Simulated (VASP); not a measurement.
# ZrPtSe2S2 (an interface model) in VASP: single point with PBE+D3(BJ)

Aim: the single point of ZrPtSe2S2 (an interface model) with PBE+D3(BJ).

Program: VASP 6.6.1. These are calculated values, not measurements. Logs are shortened: lines on timing, memory, paths and dates and some standing lists are left out, and cuts for length are marked.

### 1 The cell of the first run

The cell holds layers of an interface, 6 atoms: a = 3.678 Å, b = 3.678 Å, c = 23.720 Å, α = 90.00°, β = 90.00°, γ = 120.00°.

### 2 Single point, PBE+D3(BJ)

INCAR reads:

```
SYSTEM = ZrPtSe2S2
  PREC = Accurate
  ENCUT = 400
  EDIFF = 1E-6
  ISMEAR = 0
  SIGMA = 0.04
  LREAL = .FALSE.
  LASPH = .TRUE.
  NELM = 120
  ALGO = Normal
  ISIF = 2
  LWAVE = .FALSE.
  LCHARG = .FALSE.
  LDIPOL = .TRUE.
  IDIPOL = 3
  DIPOL = 0.5 0.5 0.503
  GGA = PE
  IVDW = 12
  NBANDS = 32
  GGA_COMPAT = .FALSE.
  NELMDL = -8
```

KPOINTS reads:

```
regular mesh
0
G
  12 12 1
  0 0 0
```

POSCAR reads:

```
ZrPtSe2S2
1.0
    3.6776833886      0.0000000000      0.0000000000
   -1.8388416943      3.1849672416      0.0000000000
    0.0000000000      0.0000000000     23.7200000000
S Zr Se Pt
2 1 2 1
Direct
    0.3333333333      0.6666666667      0.3224461498
    0.6666666667      0.3333333333      0.4441497262
    0.0000000000      0.0000000000      0.3832270200
    0.0000000000      0.0000000000      0.5663488687
    0.6666666667      0.3333333333      0.6790993769
    0.3333333333      0.6666666667      0.6224354352
```

Potentials or basis: VASP PAW PBE potentials, release 64 (S, Zr_sv, Se, Pt).

Launch:

```console
$ cat potpaw_PBE.64/S/POTCAR potpaw_PBE.64/Zr_sv/POTCAR potpaw_PBE.64/Se/POTCAR potpaw_PBE.64/Pt/POTCAR > POTCAR
$ mpirun -np 1 vasp_std > vasp.out
```

OUTCAR:

```text
SYSTEM = ZrPtSe2S2
   PREC = Accurate
   ENCUT = 400
   EDIFF = 1E-6
   ISMEAR = 0
   LREAL = .FALSE.
   LASPH = .TRUE.
   NELM = 120
   ISIF = 2
   GGA = PE
   IVDW = 12
   NELMDL = -8
 IVDW          = 12

 ion  position               nearest neighbor table
   1  0.333  0.667  0.322-   3 2.57   3 2.57   3 2.57
   2  0.667  0.333  0.444-   3 2.57   3 2.57   3 2.57
   3  0.000  0.000  0.383-   1 2.57   1 2.57   1 2.57   2 2.57   2 2.57   2 2.57
   4  0.000  0.000  0.566-   6 2.51   6 2.51   6 2.51
   5  0.667  0.333  0.679-   6 2.51   6 2.51   6 2.51
   6  0.333  0.667  0.622-   4 2.51   4 2.51   4 2.51   5 2.51   5 2.51   5 2.51

  LATTYP: Found a hexagonal cell.
 ALAT       =     3.6776833886
 C/A-ratio  =     6.4497123579

  Lattice vectors:

 A1 = (   3.6776833886,   0.0000000000,   0.0000000000)
 A2 = (  -1.8388416943,   3.1849672416,   0.0000000000)
 A3 = (   0.0000000000,   0.0000000000,  23.7200000000)

Analysis of symmetry for initial positions (statically):
=====================================================================
 Subroutine PRICEL returns:
 Original cell was already a primitive cell.

 Routine SETGRP: Setting up the symmetry group for a
 hexagonal supercell.

 Subroutine GETGRP returns: Found  6 space group operations
 (whereof  6 operations were pure point group operations)
 out of a pool of 24 trial point group operations.

The static configuration has the point symmetry C_3v.

Analysis of symmetry for dynamics (positions and initial velocities):
=====================================================================
 Subroutine PRICEL returns:
 Original cell was already a primitive cell.

 Routine SETGRP: Setting up the symmetry group for a
 hexagonal supercell.

 Subroutine GETGRP returns: Found  6 space group operations
 (whereof  6 operations were pure point group operations)
 out of a pool of 24 trial point group operations.

The dynamic configuration has the point symmetry C_3v.

 Subroutine INISYM returns: Found  6 space group operations
 (whereof  6 operations are pure point group operations),
 and found     1 'primitive' translations

----------------------------------------------------------------------------------------

                                     Primitive cell

  volume of cell :     277.8395

  direct lattice vectors                    reciprocal lattice vectors
     3.677683389  0.000000000  0.000000000     0.271910302  0.156987486  0.000000000
    -1.838841694  3.184967242  0.000000000     0.000000000  0.313974972  0.000000000
     0.000000000  0.000000000 23.720000000     0.000000000  0.000000000  0.042158516

  length of vectors
     3.677683389  3.677683389 23.720000000     0.313974972  0.313974972  0.042158516

  position of ions in fractional coordinates (direct lattice)
     0.333333333  0.666666667  0.322446150
     0.666666667  0.333333333  0.444149726
     0.000000000  0.000000000  0.383227020
     0.000000000  0.000000000  0.566348869
     0.666666667  0.333333333  0.679099377
     0.333333333  0.666666667  0.622435435

  ion indices of the primitive-cell ions
   primitive index   ion index
                 1           1
                 2           2
                 3           3
                 4           4
                 5           5
                 6           6

----------------------------------------------------------------------------------------

 KPOINTS: regular mesh

Automatic generation of k-mesh.
 Grid dimensions read from file:
 generate k-points for:   12   12    1

 Generating k-lattice:

  Cartesian coordinates                     Fractional coordinates (reciprocal lattice)
     0.022659192  0.013082290  0.000000000     0.083333333 -0.000000000  0.000000000
     0.000000000  0.026164581  0.000000000     0.000000000  0.083333333  0.000000000
     0.000000000  0.000000000  0.042158516     0.000000000  0.000000000  1.000000000

  Length of vectors
     0.026164581  0.026164581  0.042158516

  Shift w.r.t. Gamma in fractional coordinates (k-lattice)
     0.000000000  0.000000000  0.000000000

 Subroutine IBZKPT returns following result:
 ===========================================

 Found     19 irreducible k-points:

 Following reciprocal coordinates:
            Coordinates               Weight
  0.000000  0.000000  0.000000      1.000000
  0.083333  0.000000  0.000000      6.000000
  0.166667 -0.000000  0.000000      6.000000
  0.250000 -0.000000  0.000000      6.000000
  0.333333  0.000000  0.000000      6.000000
  0.416667  0.000000  0.000000      6.000000
[... 11 lines left out ...]
  0.333333  0.250000  0.000000     12.000000
  0.333333  0.333333  0.000000      2.000000
   k-points           NKPTS =     19   k-points in BZ     NKDIM =     19   number of bands    NBANDS=     32
   number of dos      NEDOS =    301   number of ions     NIONS =      6
   total plane-waves  NPLWV =  92160
   dimension x,y,z NGX =    24 NGY =   24 NGZ =  160
   dimension x,y,z NGXF=    48 NGYF=   48 NGZF=  320
   ions per type =               2   1   2   1
   NGX,Y,Z   is equivalent  to a cutoff of  10.85, 10.85, 11.21 a.u.
   NGXF,Y,Z  is equivalent  to a cutoff of  21.70, 21.70, 22.43 a.u.
 SYSTEM =  ZrPtSe2S2
   PREC   = accura    normal or accurate (medium, high low for compatibility)
   ISTART =      0    job   : 0-new  1-cont  2-samecut
   ICHARG =      2    charge: 1-file 2-atom 10-const
   ISPIN  =      1    spin polarized calculation?
   LNONCOLLINEAR =      F non collinear calculations
   LSORBIT =      F    spin-orbit coupling
   LASPH  =      T    aspherical Exc in radial PAW
   ENCUT  =  400.0 eV  29.40 Ry    5.42 a.u.   6.00  6.00 38.68*2*pi/ulx,y,z
   NELM   =    120;   NELMIN=  2; NELMDL= -8     # of ELM steps
   EDIFF  = 0.1E-05   stopping-criterion for ELM
   LREAL  =      F    real-space projection
   EDIFFG = 0.1E-04   stopping-criterion for IOM
   NSW    =      0    number of steps for IOM
   IBRION =     -1    ionic relax: 0-MD 1-quasi-New 2-CG
   NFREE  =      0    steps in history (QN), initial steepest desc. (CG)
   ISIF   =      2    stress and relaxation
   ISYM   =      2    0-nonsym 1-usesym 2-fastsym
   POTIM  = 0.5000    time-step for ionic-motion
   TEBEG  =    0.0;   TEEND  =   0.0 temperature during run
   PSTRESS=    0.0 pullay stress
   NELECT =      46.0000    total number of electrons
   NUPDOWN=      -1.0000    fix difference up-down
   EMIN   =  10.00;   EMAX   =-10.00  energy-range for DOS
   EFERMI =   0.00;   METHOD = LEGACY
   ISMEAR =     0;   SIGMA  =   0.04  broadening in eV -4-tet -1-fermi 0-gaus
   EFERMI_NEDOS =   21; number of points for ismear=-14 and -15
   IALGO  =     38    algorithm
   IMIX   =      4    mixing-type and parameters
     AMIX     =   0.40;   BMIX     =  1.00
     AMIX_MAG =   1.60;   BMIX_MAG =  1.00
  volume/ion in A,a.u.               =      46.31       312.49
  Fermi-wavevector in a.u.,A,eV,Ry     =   0.898937  1.698745 10.994711  0.808088
  Thomas-Fermi vector in A             =   2.021709
   LORBIT       =      0    0 simple, 1 ext, 2 COOP (PROOUT), +10 PAW based schemes
   GGA     = PE    functional components
   LHFCALC =     F    Hartree Fock is set to
   AEXX    =    0.0000 exact exchange contribution
   IVDW    =    12    specifies the selected vdW correction
   LEPSILON=     F    determine dielectric tensor
   LRPA    =     F    only Hartree local field effects (RPA)
 non-spin polarized calculation
 Gauss-broadening in eV      SIGMA  =   0.04
  energy-cutoff  :      400.00
  volume of cell :      277.84
 maximum number of plane-waves:      5118
 NGX is ok and might be reduce to    24
   NGX = 11   NGY = 11   NGZ = 77

 dipolmoment           0.000000      0.000000     -0.000607 electrons x Angstroem

 number of electron      46.0000004 magnetization

 dipolmoment           0.000000      0.000000      0.004704 electrons x Angstroem

 Free energy of the ion-electron system (eV)
  ---------------------------------------------------
  ext. energy  EPLUGINS =         0.00000000
  ---------------------------------------------------
  free energy    TOTEN  =       -35.63729816 eV

  energy without entropy =      -35.63729798  energy(sigma->0) =      -35.63729807

 E-fermi :  -0.3165     XC(G=0):  -5.1893

 val. band max:       -0.4396245815   @ k =   0.0833   0.0000   0.0000
 cond. band min:      -0.1992281398   @ k =   0.5000  -0.0000   0.0000
 fundamental gap:      0.2403964417
 Fermi energy:        -0.3165001169

 k-point     1 :       0.0000    0.0000    0.0000
  band No.  band energies     occupation
      1     -50.2143      2.00000
      2     -28.2789      2.00000
      3     -28.1239      2.00000
      4     -28.1239      2.00000
      5     -14.6352      2.00000
      6     -13.7643      2.00000
[... 24 lines left out ...]
     31       4.2160      0.00000
     32       4.4789      0.00000

 k-point     2 :       0.0833    0.0000    0.0000
  band No.  band energies     occupation
      1     -50.2131      2.00000
      2     -28.2752      2.00000
      3     -28.1415      2.00000
      4     -28.1277      2.00000
      5     -14.5581      2.00000
      6     -13.6948      2.00000
[... 24 lines left out ...]
     31       4.4483      0.00000
     32       4.6585      0.00000

 k-point     3 :       0.1667   -0.0000    0.0000
  band No.  band energies     occupation
      1     -50.2098      2.00000
      2     -28.2650      2.00000
      3     -28.1889      2.00000
      4     -28.1379      2.00000
      5     -14.3366      2.00000
      6     -13.5022      2.00000
[... 24 lines left out ...]
     31       4.9182      0.00000
     32       5.0767      0.00000

 k-point     4 :       0.2500   -0.0000    0.0000
  band No.  band energies     occupation
      1     -50.2052      2.00000
      2     -28.2575      2.00000
      3     -28.2464      2.00000
      4     -28.1518      2.00000
      5     -14.0024      2.00000
      6     -13.2396      2.00000
[... 24 lines left out ...]
     31       5.1353      0.00000
     32       5.4829      0.00000

 k-point     5 :       0.3333    0.0000    0.0000
  band No.  band energies     occupation
      1     -50.2006      2.00000
      2     -28.3168      2.00000
      3     -28.2360      2.00000
      4     -28.1657      2.00000
      5     -13.6190      2.00000
      6     -13.0267      2.00000
[... 409 lines left out ...]
     31       5.0503      0.00000
     32       6.1266      0.00000

 k-point    17 :       0.2500    0.2500    0.0000
  band No.  band energies     occupation
      1     -50.1961      2.00000
      2     -28.3293      2.00000
      3     -28.2330      2.00000
      4     -28.2198      2.00000
      5     -13.1833      2.00000
      6     -12.9122      2.00000
[... 24 lines left out ...]
     31       5.5626      0.00000
     32       6.6055      0.00000

 k-point    18 :       0.3333    0.2500    0.0000
  band No.  band energies     occupation
      1     -50.1944      2.00000
      2     -28.3311      2.00000
      3     -28.2567      2.00000
      4     -28.2173      2.00000
      5     -13.0077      2.00000
      6     -12.8994      2.00000
[... 24 lines left out ...]
     31       5.5081      0.00000
     32       6.7938      0.00000

 k-point    19 :       0.3333    0.3333    0.0000
  band No.  band energies     occupation
      1     -50.1938      2.00000
      2     -28.2991      2.00000
      3     -28.2990      2.00000
      4     -28.2157      2.00000
      5     -12.9583      2.00000
      6     -12.8792      2.00000
[... 24 lines left out ...]
     31       5.6083      0.00000
     32       7.2698      0.00000

------------------------ aborting loop because EDIFF is reached ----------------------------------------

 vacuum level on the upper side and lower side of the slab       (xc-potential included)        -0.125        -0.171

 Edisp (eV)   -1.98794

 E8    (eV) :    -0.8773

  FORCE on cell =-STRESS in cart. coord.  units (eV):
  Direction    XX          YY          ZZ          XY          YZ          ZX
  --------------------------------------------------------------------------------------
  -------------------------------------------------------------------------------------
  Total       0.02401     0.02401    -0.05340     0.00000     0.00000     0.00000
  in kB       0.13843     0.13843    -0.30794     0.00000     0.00000     0.00000
  external pressure =       -0.01 kB  Pullay stress =        0.00 kB

 VOLUME and BASIS-vectors are now :
 -----------------------------------------------------------------------------
  energy-cutoff  :      400.00
  volume of cell :      277.84
      direct lattice vectors                 reciprocal lattice vectors
     3.677683389  0.000000000  0.000000000     0.271910302  0.156987486  0.000000000
    -1.838841694  3.184967242  0.000000000     0.000000000  0.313974972  0.000000000
     0.000000000  0.000000000 23.720000000     0.000000000  0.000000000  0.042158516

 POSITION                                       TOTAL-FORCE (eV/Angst)
 -----------------------------------------------------------------------------------
     -0.00000      2.12331      7.64842        -0.000000      0.000000     -0.008709
      1.83884      1.06166     10.53523         0.000000      0.000000      0.006639
      0.00000      0.00000      9.09014         0.000000      0.000000      0.001400
      0.00000      0.00000     13.43380         0.000000      0.000000     -0.001355
      1.83884      1.06166     16.10824        -0.000000     -0.000000      0.000552
     -0.00000      2.12331     14.76417        -0.000000     -0.000000      0.001474
 -----------------------------------------------------------------------------------
    total drift:                               -0.000000     -0.000000     -0.000847

  FREE ENERGIE OF THE ION-ELECTRON SYSTEM (eV)
  ---------------------------------------------------
  free  energy   TOTEN  =       -37.6252373486 eV

  energy  without entropy=      -37.6252371695  energy(sigma->0) =      -37.62523726

 vacuum level on the upper side and lower side of the slab         5.046         5.004
```

Wall time 6.1 min (1 thread of Intel Xeon (Emerald Rapids), shared host); peak memory 0.37 GiB.

What came out:

- Free energy: -37.6252 eV
- Largest force: 0.009 eV/Å
- Band gap on the k mesh: 0.24 eV (least direct gap 0.81 eV)
- Dispersion energy per atom: -0.331 eV

Forces in eV/Å, atoms in the order of the input:
```
S    0.000  0.000 -0.009
S    0.000  0.000  0.007
Zr   0.000  0.000  0.001
Se   0.000  0.000 -0.001
Se   0.000  0.000  0.001
Pt   0.000  0.000  0.001
```

Caveat: spin-orbit coupling is left out, which moves the levels of the heavy elements.
